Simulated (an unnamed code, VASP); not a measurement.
Two plane-wave programs on W

```
CELL_PARAMETERS angstrom
0.00000 2.00345 2.10923
2.00345 0.00000 2.10923
2.00345 2.00345 0.00000
ATOMIC_POSITIONS crystal
W 0.00000 0.00000 0.00000
```

Alike in both runs: task single point; functional LDA; k mesh 22 × 22 × 22; occupations gaussian, width 0.15 eV; no spin polarisation.

|  | VASP | unnamed code |
| --- | --- | --- |
| version | VASP 6.6.1 | unnamed code |
| potentials or method | VASP PAW LDA potentials, release 64 (W_sv) | scalar-relativistic, plane waves, PAW |
| plane-wave cutoff (eV) | 520 | 420 |
| valence electrons in the cell | 14 | 14 |

|  | VASP | unnamed code | unnamed code less VASP |
| --- | --- | --- | --- |
| gap on the k mesh at the Fermi level (eV) | none | none | - |
| pressure (GPa) | -19.3 | -20.6 | -1.28 |
| traceless stress, the component that is largest in VASP (GPa) | 7.03 | 7.07 | +0.047 |

The unnamed code warns that its potentials were made for another functional, while VASP's fit it. LDA's correlation is that of Perdew and Zunger in VASP and of Perdew and Wang (1992) in the unnamed code. A gap of «none» marks a metal or a gap that the smearing closes.

Spin-orbit coupling is off throughout.

Cost of the runs:

- unnamed code: 2.8 s of wall time on 1 thread of an AMD EPYC 9R45 (Zen 5), started by `dft run input.yaml --threads 1 --pin off --max-ram 2048MiB --backend cpu --events-out ev --progress --plain --runs-dir out`.

Each time is that of a single run on a shared host, so it is rough. A time includes anything else that the run computed. The unnamed code was a development build. These times show the scale of the cost.
